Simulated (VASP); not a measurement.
Runs of VASP 6.6.1 on TeAs2. The structure is that of space group I4_1/amd (No. 141), or close to it. The cells are those of the table. 

```csv
task,level,potentials or basis,cell,k mesh,cutoff (eV),gap on the mesh (eV),pressure (GPa),largest force (eV/Å)
single point,PBE,"VASP PAW PBE potentials, release 64 (Te, As)","a = 5.818 Å, angles 104.5, 104.5, 120.0°, 6 atoms",8 × 8 × 8,520,none,0.0,-
single point,PBE,"VASP PAW PBE potentials, release 64 (Te, As)","a = 5.839, b = 5.945, c = 5.800 Å, angles 105.8, 103.7, 119.4°, 6 atoms",2 × 2 × 2,520,none,-1.5,1.37
single point,PBE,"VASP PAW PBE potentials, release 64 (Te, As)","a = 5.826 Å, angles 104.8, 104.8, 119.4°, 6 atoms",4 × 4 × 4,520,none,(a),-
single point,LDA,"VASP PAW LDA potentials, release 64 (Te, As)","a = 5.826 Å, angles 104.8, 104.8, 119.4°, 6 atoms",8 × 8 × 8,520,none,-4.9,-
single point,PBE,"VASP PAW PBE potentials, release 64 (Te, As)","a = 5.839, b = 5.945, c = 5.800 Å, angles 105.8, 103.7, 119.4°, 6 atoms",4 × 4 × 4,520,none,-2.3,0.50
single point,r2SCAN,"VASP PAW PBE potentials, release 64 (Te, As)","a = 5.802 Å, angles 104.2, 104.2, 120.7°, 6 atoms",8 × 8 × 8,520,none,0.0,-
single point,PBEsol,"VASP PAW PBE potentials, release 64 (Te, As)","a = 5.700 Å, angles 105.0, 105.0, 118.9°, 6 atoms",8 × 8 × 8,520,none,0.2,-
relaxation of cell and atoms,LDA,"VASP PAW LDA potentials, release 64 (Te, As)","relaxed from a = 5.826 Å, angles 104.8, 104.8, 119.4°, 6 atoms",8 × 8 × 8,600,none,0.0,-
single point,LDA,"VASP PAW LDA potentials, release 64 (Te, As)","a = 5.665 Å, angles 105.0, 105.0, 118.8°, 6 atoms",8 × 8 × 8,520,none,0.2,-
single point,PBE,"VASP PAW PBE potentials, release 64 (Te, As)","a = 5.826 Å, angles 104.8, 104.8, 119.4°, 6 atoms",1 × 1 × 1,520,2.10,(c),-
single point,PBE,"VASP PAW PBE potentials, release 64 (Te, As)","a = 5.839, b = 5.945, c = 5.800 Å, angles 105.8, 103.7, 119.4°, 6 atoms",1 × 1 × 1,520,1.95,-15.6,(b)
```

Alike in all rows: no spin polarisation; smearing gaussian 0.1 eV.

Problem. Fill in the values left out.

Solution. (a) -1.4; (b) 0.53; (c) -15.3.

Caveats: some runs use coarse meshes; spin-orbit coupling is left out, which moves the levels of the heavy elements; the PAW data sets were made with another functional, which shifts forces and pressure a little (some runs); forces of over 1 eV/Å act on the atoms, so gaps and moduli don't describe the material at rest (some runs).

A k mesh can miss the band edges, and the runs leave out spin-orbit coupling on As, Te.

A gap of «none» marks levels without a gap at the run's occupations.

Wall time of the runs with 6 atoms in the input: PBE single point (6 runs), 11 s to 7.6 min each; LDA single point (2 runs), 2.2 to 5.5 min each; PBEsol single point, 5.8 min; r2SCAN single point, 32 min; LDA cell relaxation, 33 min. They ran on one MPI rank of various AMD EPYC and Intel Xeon processors. Launch command of the longest: `mpirun -np 1 vasp_std > vasp.out`. Each time covers all that its run computed. The hosts were shared with other jobs, which can slow a run.
